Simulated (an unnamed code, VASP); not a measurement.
**AgCl in VASP and in the unnamed code**

```xyz
2
Lattice="0.0000 2.8052 2.8052 2.8052 0.0000 2.8052 2.8052 2.8052 0.0000" Properties=species:S:1:pos:R:3 pbc="T T T"
Ag    0.0000    0.0000    0.0000
Cl    2.8052    2.8052    2.8052
```

Alike in both runs: task electric field gradients; functional PBE; k mesh 12 × 12 × 12; occupations fermi-dirac, width 0.08 eV; non-collinear spin, spin-orbit coupling.

|  | VASP | unnamed code |
| --- | --- | --- |
| version | VASP 6.6.1 | unnamed code |
| potentials or method | VASP PAW PBE potentials, release 64 (Ag, Cl) | PAW with the unnamed code's default frozen-core files, fully relativistic files with spin-orbit coupling |
| plane-wave cutoff (eV) | 520 | 420 |
| valence electrons in the cell | 18 | 26 |

```tsv
	VASP	unnamed code	unnamed code less VASP
pressure (GPa)	-0.1	0.0	+0.12
```

VASP's potentials hold 18 valence electrons a cell and the unnamed code's 26, so a difference there can come from the potentials and not from the codes.

How long it took:

|  | VASP | unnamed code |
| --- | --- | --- |
| wall time | not given | 28 s |
| run on | 1 core | 1 thread |
| processor | Intel Xeon Platinum 8259CL (Skylake/Cascade Lake) | Arm Neoverse V1 |
| launch command | `mpirun -np 1 vasp_ncl > vasp.out` | `dft run input.yaml --threads 1 --pin off --max-ram 2048MiB --backend cpu --events-out ev --progress --plain --runs-dir out` |

Each run was timed once on a host shared with other jobs, which can slow it. A run may also have computed things that aren't shown. The unnamed code was a development build. These times show the scale of the cost.
